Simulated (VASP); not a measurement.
Here is a VASP 6.6.1 calculation.

INCAR

```
PREC = Accurate ; ENCUT = 500
EDIFF = 1E-6 ; ISMEAR = 0
SIGMA = 0.2 ; LREAL = False
LASPH = True ; NELM = 120
ALGO = Normal ; ISIF = 2
LWAVE = False ; LCHARG = False
GGA = PE ; NBANDS = 22
GGA_COMPAT = False
```

KPOINTS

```
Automatic mesh
0
Gamma
  6 6 6
```

File POSCAR:

```
GaSb3
1.0
   -2.3545935367      2.3545935367      4.6982126427
    2.3545935367     -2.3545935367      4.6982126427
    2.3545935367      2.3545935367     -4.6982126427
Ga Sb
1 3
Direct
    0.0000000000      0.0000000000      0.0000000000
    0.7500000000      0.2500000000      0.5000000000
    0.2500000000      0.7500000000      0.5000000000
    0.5000000000      0.5000000000      0.0000000000
```

Potentials or basis: VASP PAW PBE potentials, release 64 (Ga_d, Sb).

Launch:

```sh
$ cat potpaw_PBE.64/Ga_d/POTCAR potpaw_PBE.64/Sb/POTCAR > POTCAR
$ mpirun -np 1 vasp_std > vasp.out
```

(1) Predict the band gap on the k mesh.

(2) Predict the pressure.

## Answers

(1) zero (bands 14 and 15 overlap by 2.20 eV).

(2) 0.2 GPa.

Caveat: spin-orbit coupling is left out, which moves the levels of the heavy elements.

Time and hardware: the PBE single point behind this (4 atoms in its input) took 2.4 min (wall time) on one MPI rank of Intel Xeon (Emerald Rapids). The host was shared, so the time is rough.
